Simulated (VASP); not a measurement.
A run of VASP 6.6.1 is set up as follows.

INCAR

```
ALGO = Normal
EDIFF = 1E-6
ENCUT = 650
GGA = PE
GGA_COMPAT = F
ISIF = 2
ISMEAR = -1
IVDW = 12
LASPH = T
LCHARG = F
LREAL = F
LWAVE = F
NBANDS = 74
NELECT = 110.0
NELM = 120
PREC = Accurate
SIGMA = 0.05
```

KPOINTS

```
k-points
0
Gamma
  1 1 1
```

File POSCAR:

```
Ba4Li7Mg8Si8
1.0
   -4.5807020000     -2.6446700000      8.7212710000
    4.5807020000     -2.6446700000      8.7212710000
    0.0000000000      5.2893390000      8.7212710000
Ba Li Mg Si
4 7 8 8
Direct
    0.0106371438      0.0169025590     -0.0038504951
    0.5040435415      0.5216827592     -0.0383587485
    0.4651017794      0.0202791300      0.5185094640
    0.0024418316      0.5145467448      0.4599561832
    0.4256565547      0.4132567086      0.4016283963
    0.0523398358      0.1245776719      0.5655316147
    0.9054234276      0.9744084871      0.4254284080
    0.0103898247      0.5705878031      0.0861155057
    0.9205973762      0.4426138706      0.8605127953
    0.5849637024      0.0849966668      0.1288108192
    0.4391718238      0.9075934762      0.9819090412
    0.8300569967      0.8734782889      0.8877269284
    0.1167230851      0.2102895297      0.1152394377
    0.3591656463      0.4359224403      0.7980856606
    0.6415447206      0.6303019023      0.1821616289
    0.3273613579      0.8887163642      0.3752499640
    0.5842855836      0.1181343256      0.6936724723
    0.8059984841      0.3601279604      0.4532361461
    0.1065591481      0.6750746289      0.6279543438
    0.7126127675      0.8019877148      0.6893901975
    0.2327622056      0.3185350850      0.2316734484
    0.2447081889      0.2525890771      0.7311475329
    0.7237575818      0.7523994799      0.2656188791
    0.2943173146      0.7258668893      0.2706482906
    0.7767366373      0.1866305793      0.8141259951
    0.7758508815      0.2556249424      0.2283864141
    0.1875451999      0.8074720146      0.7130365773
```

Potentials or basis: VASP PAW PBE potentials, release 64 (Ba_sv, Li_sv, Mg, Si).

The run is started by

```sh
$ cat potpaw_PBE.64/Ba_sv/POTCAR potpaw_PBE.64/Li_sv/POTCAR potpaw_PBE.64/Mg/POTCAR potpaw_PBE.64/Si/POTCAR > POTCAR
$ mpirun -np 1 vasp_gam > vasp.out
```

Question: Predict the dispersion energy per atom.

Answer: -0.267 eV.

Question: What does it give for the largest force?

Answer: 1.948 eV/Å.

Forces in eV/Å, atoms in the order of the input:
```
Ba  -0.727  0.452 -0.009
Ba   0.257  0.293  0.486
Ba  -0.256 -0.663 -0.574
Ba   1.010  0.669  1.526
Li  -0.324  0.172  0.375
Li  -0.732 -0.182 -0.073
Li  -0.344 -0.118  0.046
Li  -0.277 -0.375  0.251
Li   0.345  0.458  0.428
Li   0.223 -0.116 -0.569
Li   0.288 -0.294 -0.404
Mg  -0.209 -0.111 -0.067
Mg   0.029 -0.030 -0.047
Mg  -0.199  0.457 -0.105
Mg  -0.413  0.311 -1.137
Mg  -0.496 -0.539  0.037
Mg   0.151 -0.978  0.179
Mg   0.456 -0.414 -0.854
Mg  -0.122 -0.056 -0.754
Si  -1.249  0.647  1.056
Si  -0.679 -0.156 -1.278
Si   0.392  0.042  0.744
Si   0.119  0.136  0.402
Si   0.808  0.357  0.073
Si   1.399 -0.823 -0.146
Si   0.823 -0.246  0.052
Si  -0.273  1.104  0.360
```

Caveat: the k points lie up to 0.83 Å⁻¹ apart, too coarse for converged energies, forces and pressures; the cell carries a net charge on a neutralising background, which shifts energy and pressure.

Timing: the PBE+D3(BJ) single point behind this (27 atoms in its input) took 6.5 min of wall time on one MPI rank of Intel Xeon 8481C. The host was shared, so the time is rough.
